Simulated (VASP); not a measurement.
# Ga5N4 in VASP: relaxation of the atoms with PBE

Aim: the relaxation of the atoms of Ga5N4 with PBE.

Program: VASP 6.6.1. These are calculated values, not measurements. Logs are shortened: lines on timing, memory, paths and dates and some standing lists are left out, and cuts for length are marked.

### 1 The cell of the first run

The cell holds a slab with vacuum, 9 atoms: a = 3.216 Å, b = 3.216 Å, c = 24.097 Å, α = 90.00°, β = 90.00°, γ = 90.00°.

### 2 Relaxation of the atoms, PBE

INCAR

```
ALGO = Normal ; DIPOL = 0.5 0.5 0.500
EDIFF = 1E-6 ; EDIFFG = -0.02
ENCUT = 520 ; GGA = PE
IBRION = 2 ; IDIPOL = 3
ISIF = 2 ; ISMEAR = 0
KPAR = 4 ; LASPH = T
LCHARG = F ; LDIPOL = T
LREAL = F ; LWAVE = F
NELM = 60 ; NSW = 80
PREC = Accurate ; SIGMA = 0.05
```

KPOINTS

```
k-points
0
Gamma
  8 8 1
```

POSCAR

```
Ga5N4
1.0
    3.2162589223      0.0000000000      0.0000000000
    0.0000000000      3.2162589223      0.0000000000
    0.0000000000      0.0000000000     24.0969539760
Ga N
5 4
Direct
    0.5000000000      0.5000000000      0.3112426578
    0.0000000000      0.0000000000      0.4056213289
    0.5000000000      0.5000000000      0.5000000000
    0.0000000000      0.0000000000      0.5943786711
    0.5000000000      0.5000000000      0.6887573422
    0.5000000000      0.0000000000      0.3584319933
    0.0000000000      0.5000000000      0.4528106644
    0.5000000000      0.0000000000      0.5471893356
    0.0000000000      0.5000000000      0.6415680067
```

Potentials or basis: VASP PAW PBE potentials, release 64 (Ga_d, N).

Command:

```
> cat potpaw_PBE.64/Ga_d/POTCAR potpaw_PBE.64/N/POTCAR > POTCAR
> mpirun -np 4 vasp_std > vasp.out
```

OUTCAR:

```text
EDIFF = 1E-6
   EDIFFG = -0.02
   ENCUT = 520
   GGA = PE
   IBRION = 2
   ISIF = 2
   ISMEAR = 0
   LASPH = T
   LREAL = F
   NELM = 60
   NSW = 80
   PREC = Accurate

 ion  position               nearest neighbor table
   1  0.500  0.500  0.311-   6 1.97   6 1.97
   2  0.000  0.000  0.406-   7 1.97   7 1.97   6 1.97   6 1.97
   3  0.500  0.500  0.500-   7 1.97   8 1.97   8 1.97   7 1.97
   4  0.000  0.000  0.594-   8 1.97   8 1.97   9 1.97   9 1.97
   5  0.500  0.500  0.689-   9 1.97   9 1.97
   6  0.500  0.000  0.358-   1 1.97   1 1.97   2 1.97   2 1.97
   7  0.000  0.500  0.453-   2 1.97   2 1.97   3 1.97   3 1.97
   8  0.500  0.000  0.547-   4 1.97   4 1.97   3 1.97   3 1.97
   9  0.000  0.500  0.642-   5 1.97   5 1.97   4 1.97   4 1.97

  LATTYP: Found a simple tetragonal cell.
 ALAT       =     3.2162589223
 C/A-ratio  =     7.4922307433

  Lattice vectors:

 A1 = (   3.2162589223,   0.0000000000,   0.0000000000)
 A2 = (   0.0000000000,   3.2162589223,   0.0000000000)
 A3 = (   0.0000000000,   0.0000000000,  24.0969539760)

Analysis of symmetry for initial positions (statically):
=====================================================================
 Subroutine PRICEL returns:
 Original cell was already a primitive cell.

 Routine SETGRP: Setting up the symmetry group for a
 simple tetragonal supercell.

 Subroutine GETGRP returns: Found  8 space group operations
 (whereof  8 operations were pure point group operations)
 out of a pool of 16 trial point group operations.

The static configuration has the point symmetry D_2d.

Analysis of symmetry for dynamics (positions and initial velocities):
=====================================================================
 Subroutine PRICEL returns:
 Original cell was already a primitive cell.

 Routine SETGRP: Setting up the symmetry group for a
 simple tetragonal supercell.

 Subroutine GETGRP returns: Found  8 space group operations
 (whereof  8 operations were pure point group operations)
 out of a pool of 16 trial point group operations.

The dynamic configuration has the point symmetry D_2d.

 Subroutine INISYM returns: Found  8 space group operations
 (whereof  8 operations are pure point group operations),
 and found     1 'primitive' translations

----------------------------------------------------------------------------------------

[... 147 lines left out ...]

------------------------ aborting loop because EDIFF is reached ----------------------------------------

  FORCE on cell =-STRESS in cart. coord.  units (eV):
  Direction    XX          YY          ZZ          XY          YZ          ZX
  --------------------------------------------------------------------------------------
  -------------------------------------------------------------------------------------
  Total       -0.2158580     -0.2158580      2.4800567      0.0000000      0.0000000     -0.0000000
  in kB       -1.3874414     -1.3874414     15.9407238      0.0000000      0.0000000     -0.0000000
  external PRESSURE =       4.3886137 kB  Pullay stress =       0.0000000 kB
[... 110 lines left out ...]
  FREE ENERGIE OF THE ION-ELECTRON SYSTEM (eV)
  ---------------------------------------------------
  free  energy   TOTEN  =       -48.9452713762 eV

  energy  without entropy=      -48.9416399436  energy(sigma->0) =      -48.94345566

[... ionic steps 4 to 10 ...]

--------------------------------------- Ionic step       11  -------------------------------------------

 number of electron      85.0000018 magnetization

------------------------ aborting loop because EDIFF is reached ----------------------------------------
[... 38 lines left out ...]
--------------------------------------- Ionic step       12  -------------------------------------------

 number of electron      85.0000019 magnetization

 dipolmoment           0.000000      0.000000     -0.000000 electrons x Angstroem

------------------------ aborting loop because EDIFF is reached ----------------------------------------

  FORCE on cell =-STRESS in cart. coord.  units (eV):
  Direction    XX          YY          ZZ          XY          YZ          ZX
  --------------------------------------------------------------------------------------
  -------------------------------------------------------------------------------------
  Total       -1.5402773     -1.5402773     -0.0981791      0.0000000      0.0000000      0.0000000
  in kB       -9.9002314     -9.9002314     -0.6310524      0.0000000      0.0000000      0.0000000
  external PRESSURE =      -6.8105051 kB  Pullay stress =       0.0000000 kB
[... 30 lines left out ...]
--------------------------------------- Ionic step       13  -------------------------------------------

 number of electron      85.0000018 magnetization

 dipolmoment           0.000000      0.000000      0.000000 electrons x Angstroem

 Free energy of the ion-electron system (eV)
  ---------------------------------------------------
  ext. energy  EPLUGINS =         0.00000000
  ---------------------------------------------------
  free energy    TOTEN  =       -48.95675036 eV

  energy without entropy =      -48.95317537  energy(sigma->0) =      -48.95496286

 E-fermi :  -0.1755     XC(G=0):  -6.0191

 val. band max:       -0.3154997375   @ k =   0.3750   0.1250   0.0000
 cond. band min:      -0.1753171180   @ k =   0.3750   0.2500   0.0000
 fundamental gap:      0.1401826195
 Fermi energy:        -0.1754629540

 k-point     1 :       0.0000    0.0000    0.0000
  band No.  band energies     occupation
      1     -16.5606      2.00000
      2     -16.1692      2.00000
      3     -15.8777      2.00000
      4     -15.7863      2.00000
      5     -14.5751      2.00000
      6     -14.5667      2.00000
[... 799 lines left out ...]
     50       5.6870      0.00000
     51       5.9414      0.00000

------------------------ aborting loop because EDIFF is reached ----------------------------------------

 vacuum level on the upper side and lower side of the slab       (xc-potential included)        -0.194        -0.194

  FORCE on cell =-STRESS in cart. coord.  units (eV):
  Direction    XX          YY          ZZ          XY          YZ          ZX
  --------------------------------------------------------------------------------------
  -------------------------------------------------------------------------------------
  Total       -1.5378813     -1.5378813     -0.0794222      0.0000000      0.0000000      0.0000000
  in kB       -9.8848306     -9.8848306     -0.5104910      0.0000000      0.0000000      0.0000000
  external PRESSURE =      -6.7600508 kB  Pullay stress =       0.0000000 kB
[... 24 lines left out ...]
  FREE ENERGIE OF THE ION-ELECTRON SYSTEM (eV)
  ---------------------------------------------------
  free  energy   TOTEN  =       -48.9567503598 eV

  energy  without entropy=      -48.9531753681  energy(sigma->0) =      -48.95496286

 reached required accuracy - stopping structural energy minimisation

 vacuum level on the upper side and lower side of the slab         4.867         4.867
```

Wall time 5.8 min (4 MPI ranks of Intel Xeon Platinum 8488C (Sapphire Rapids), shared host); peak memory 0.4 GiB.

What came out:

| Quantity | Value |
| --- | --- |
| Free energy | -48.9568 eV |
| Energy gained by relaxing | 8.0 meV/atom |
| Ionic steps | 13 |
| Largest force after relaxing | 0.007 eV/Å |
| Band gap on the k mesh | zero (an odd number of electrons rules out a gap without spin polarisation) |

Forces on the atoms (eV/Å):
```
Ga   0.000  0.000  0.005
Ga   0.000  0.000 -0.002
Ga   0.000  0.000  0.000
Ga   0.000  0.000  0.002
Ga   0.000  0.000 -0.005
N    0.000  0.000 -0.003
N    0.000  0.000 -0.007
N    0.000  0.000  0.007
N    0.000  0.000  0.003
```

The path:
```
step  energy change (eV)  largest force (eV/Å)  pressure (GPa)
   1              0.0000                0.8889            0.44
   2             -0.0603                0.2466           -0.08
   3             -0.0604                0.2165           -0.07
   4             -0.0667                0.1081           -0.18
   5             -0.0667                0.1195           -0.20
   6             -0.0683                0.0651           -0.27
   7             -0.0683                0.0647           -0.27
   8             -0.0690                0.0555           -0.31
   9             -0.0707                0.0293           -0.45
  10             -0.0717                0.0349           -0.72
  11             -0.0718                0.0352           -0.67
  12             -0.0715                0.0918           -0.68
  13             -0.0718                0.0071           -0.68
```

Final structure:
```yaml
crystal:
  lattice:
    - [3.21626, 0.00000, 0.00000]
    - [0.00000, 3.21626, 0.00000]
    - [0.00000, 0.00000, 24.09695]
  atoms:
    - { symbol: Ga, position: [0.50000, 0.50000, 0.30764] }
    - { symbol: Ga, position: [0.00000, 0.00000, 0.40557] }
    - { symbol: Ga, position: [0.50000, 0.50000, 0.50000] }
    - { symbol: Ga, position: [0.00000, 0.00000, 0.59444] }
    - { symbol: Ga, position: [0.50000, 0.50000, 0.69236] }
    - { symbol: N, position: [0.50000, 0.00000, 0.35818] }
    - { symbol: N, position: [0.00000, 0.50000, 0.45282] }
    - { symbol: N, position: [0.50000, 0.00000, 0.54718] }
    - { symbol: N, position: [0.00000, 0.50000, 0.64182] }
```

Levels at points of the mesh, in eV from the Fermi level:
```
           k point  band 40  band 41  band 42  band 43  band 44  band 45  band 46  band 47
(0.00, 0.00, 0.00)    -1.41    -1.13    -1.13    -0.43     1.71     2.37     3.02     3.03
(0.50, 0.00, 0.00)    -1.78    -1.58    -0.64     0.38     0.55     3.03     4.36     4.57
(0.50, 0.50, 0.00)    -3.61    -3.61     0.37     0.37     1.16     1.20     3.40     3.40
```

Caveat: an odd number of electrons without spin polarisation forces a metal; a magnetic or distorted state may lie lower.

The gap in the log of VASP goes by the Fermi energy; the results here count the filled bands.